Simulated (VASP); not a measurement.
Write the native input for VASP 6.6.1 that does the following.

```
Task                   : single point
Functional             : PBE
Potentials or basis    : VASP PAW PBE potentials, release 64 (Mn_pv, Br)
Cutoff                 : 500 eV
k mesh                 : 3 × 3 × 3
Occupations            : gaussian, width 0.1 eV
Spin                   : collinear spin, ferromagnetic start
Starting moments       : [3.93, 3.93, 0.0, 0.0, 0.0, 0.0, 0.0, 0.0] μB
Dipole correction      : no
Further INCAR settings : ALGO = Normal; EDIFF = 1e-06; NBANDS = 48
```

The structure of MnBr3 lies in POSCAR:

```
MnBr3
1.0
    3.2888497920      1.8988183127      5.7848758255
   -3.2888497920      1.8988183127      5.7848758255
    0.0000000000     -3.7976366254      5.7848758255
Mn Br
2 6
Direct
    0.5000000000      0.5000000000      0.5000000000
    0.0000000000      0.0000000000      0.0000000000
    0.1107667264      0.3892332736      0.7500000000
    0.7500000000      0.1107667264      0.3892332736
    0.3892332736      0.7500000000      0.1107667264
    0.8892332736      0.6107667264      0.2500000000
    0.2500000000      0.8892332736      0.6107667264
    0.6107667264      0.2500000000      0.8892332736
```

These files were run (other wordings do the same):

INCAR

```
SYSTEM = MnBr3
ALGO     = Normal         ! electronic algorithm
EDIFF    = 1E-6           ! SCF threshold, eV
ENCUT    = 500            ! plane-wave cutoff, eV
GGA      = PE             ! functional
GGA_COMPAT= .False.      
ISIF     = 2              ! what is computed and relaxed
ISMEAR   = 0              ! smearing method
ISPIN    = 2              ! spin polarisation
LASPH    = .True.         ! aspherical terms in the spheres
LCHARG   = .True.         ! write CHGCAR
LELF     = .True.         ! ELF
LMAXMIX  = 4              ! l up to which the mixer works
LORBIT   = 11             ! projections on sites
LREAL    = .False.        ! projectors in reciprocal space
LVHAR    = .True.       
LWAVE    = .False.        ! write WAVECAR
MAGMOM   = 3.93 3.93 0 0 0 0 0 0 ! initial moments
NBANDS   = 48             ! bands
NELM     = 200            ! most SCF steps
PREC     = Accurate       ! precision mode
SIGMA    = 0.1            ! smearing width, eV
```

KPOINTS

```
k-points
0
Gamma
  3 3 3
  0 0 0
```

Potentials or basis: VASP PAW PBE potentials, release 64 (Mn_pv, Br).

The run is started by

```bash
$ cat potpaw_PBE.64/Mn_pv/POTCAR potpaw_PBE.64/Br/POTCAR > POTCAR
$ mpirun -np 1 vasp_std > vasp.out
```

It gave:

The pressure is -0.1 GPa and the largest force is 0.015 eV/Å. The band gap on the k mesh is 0.02 eV. The net moment is 8.00 μB per cell and the site moments are Mn +3.77; Br +0.01 μB. The valence electrons inside the program's atomic spheres are Mn 11.31; Br 4.85.

Caveat: the smearing spreads over this small gap; semilocal functionals underestimate gaps, and a narrow one can read as zero.

Wall time 2.2 min on 1 thread of Intel(R) Xeon(R) Platinum 8559C (Emerald Rapids), on a shared host, peak memory 0.46 GiB.
